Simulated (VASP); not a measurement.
Write the native input for VASP 6.6.1 that does the following.

```
Task                   : electric field gradients
Functional             : PBEsol
Potentials or basis    : VASP PAW PBE potentials, release 64 (Ti_sv, B)
Cutoff                 : 520 eV
k mesh                 : 15 × 15 × 13
Occupations            : fermi-dirac, width 0.08 eV
Spin                   : no spin polarisation
Dipole correction      : no
Further INCAR settings : ALGO = Normal; EDIFF = 1e-08; NBANDS = 16
```

The structure of TiB2 lies in POSCAR:

```
TiB2
1.0
    3.0190670283      0.0000000000      0.0000000000
   -1.5095335141      2.6145887422      0.0000000000
    0.0000000000      0.0000000000      3.2176025949
Ti B
1 2
Direct
    0.0000000000      0.0000000000      0.0000000000
    0.3333333333      0.6666666667      0.5000000000
    0.6666666667      0.3333333333      0.5000000000
```

These files were run (other wordings do the same):

INCAR

```
  ALGO = Normal
  EDIFF = 1E-8
  ENCUT = 520
  GGA = PS
  ISIF = 2
  ISMEAR = -1
  LASPH = T
  LCHARG = F
  LEFG = T
  LREAL = F
  LWAVE = F
  NBANDS = 16
  NELM = 80
  PREC = Accurate
  SIGMA = 0.08
```

KPOINTS

```
k-points
0
Gamma
  15 15 13
```

Potentials or basis: VASP PAW PBE potentials, release 64 (Ti_sv, B).

The run is started by

```sh
$ cat potpaw_PBE.64/Ti_sv/POTCAR potpaw_PBE.64/B/POTCAR > POTCAR
$ mpirun -np 1 vasp_std > vasp.out
```

It gave:

The pressure is -2.2 GPa. The band gap on the k mesh is zero (bands 9 and 10 overlap by 0.47 eV) and the largest electric field gradient by atom is Ti +18.8; B +4.7 V/Å².

Caveat: without QUAD_EFG the Cq values of the log hold for a quadrupole moment of 1 mb, not for the nuclei; the PAW data sets were made with another functional, which shifts forces and pressure a little.

Wall time 46 s on 1 thread of Intel(R) Xeon(R) Platinum 8488C (Sapphire Rapids) (shared host), peak memory 0.19 GiB.
